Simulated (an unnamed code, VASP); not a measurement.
One calculation of P, two programs

```
P
1.0
     3.29620    0.00000    0.00000
     0.00000    4.43913    0.00000
     0.00000    0.00000   30.33768
P
4
Direct
  0.00000 0.58250 0.46501
  0.50000 0.91750 0.46501
  0.50000 0.08250 0.53499
  0.00000 0.41750 0.53499
```

Alike in both runs: functional PBE; dispersion D3(BJ); k mesh 10 × 8 × 1; occupations gaussian, width 0.02 eV; no spin polarisation.

The unnamed code relaxed the structure, and its values are those at the end. VASP's run is a single point on that final structure, the one shown.

```csv
,VASP,unnamed code
version,VASP 6.6.1,unnamed code
potentials or method,"VASP PAW PBE potentials, release 64 (P)","scalar-relativistic, plane waves, PAW"
plane-wave cutoff (eV),520,420
valence electrons in the cell,20,20
```

|  | VASP | unnamed code | unnamed code less VASP |
| --- | --- | --- | --- |
| gap on the k mesh at the Fermi level (eV) | 0.75 | 0.73 | -0.017 |
| least direct gap on the mesh (eV) | 0.75 | 0.73 | -0.017 |
| rms of the force components (eV/Å) | 0.030 | 0.000 | -0.0300 |

Run times:

- unnamed code: 98 s of wall time on 1 thread of an Intel Xeon Platinum 8488C (Sapphire Rapids), started by `dft run input.yaml --threads 1 --pin off --max-ram 2560MiB --backend cpu --events-out ev --progress --plain --runs-dir out`.

Each run was timed once on a host shared with other jobs, which can slow it. The unnamed code's time covers its whole relaxation, of 10 steps. The unnamed code was a development build.
